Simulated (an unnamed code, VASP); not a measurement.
# Ti: VASP beside the unnamed code

```xyz
2
Lattice="2.9101 0.0000 0.0000 -1.4551 2.5202 0.0000 0.0000 0.0000 4.6167" Properties=species:S:1:pos:R:3 pbc="T T T"
Ti    1.4551    0.8401    3.4626
Ti    0.0000    1.6802    1.1542
```

Alike in both runs: task single point; functional r2SCAN50; k mesh 5 × 5 × 3; occupations fermi-dirac, width 0.05 eV; no spin polarisation.

|  | VASP | unnamed code |
| --- | --- | --- |
| version | VASP 6.6.1 | unnamed code |
| potentials or method | VASP PAW PBE potentials, release 64 (Ti_sv) | unnamed-code PAW |
| plane-wave cutoff (eV) | 520 | 500 |
| valence electrons in the cell | 24 | 24 |

VASP gave:

```
gap on the k mesh at the Fermi level (eV)                     : none
pressure (GPa)                                                : -0.3
traceless stress, the component that is largest in VASP (GPa) : -1.18
```

Task: What did the unnamed code give for the same quantities?

Result: gap on the k mesh at the Fermi level (eV): none; pressure (GPa): 0.7; traceless stress, the component that is largest in VASP (GPa): -2.19.

VASP's potentials were made for PBE, not for r2SCAN50. A gap of «none» marks a metal or a gap that the smearing closes. With one functional, cell and mesh, what is left measures potentials, basis and numerics.

The k mesh is coarse, so the values compare programs but aren't converged.

How long it took:

|  | VASP | unnamed code |
| --- | --- | --- |
| wall time | not given | 25 s |
| run on | 1 core | 2 threads |
| processor | Intel Xeon Platinum 8375C (Ice Lake) | Arm Neoverse V2 |
| launch command | `mpirun -np 1 vasp_std > vasp.out` | `dft run input.yaml --threads 2 --pin off --max-ram 5632MiB --backend cpu --events-out ev --progress --plain --runs-dir out` |

Each time is that of a single run on a shared host, so it is rough. A run may also have computed things that aren't shown. The unnamed code was a development build. These times show the scale of the cost.
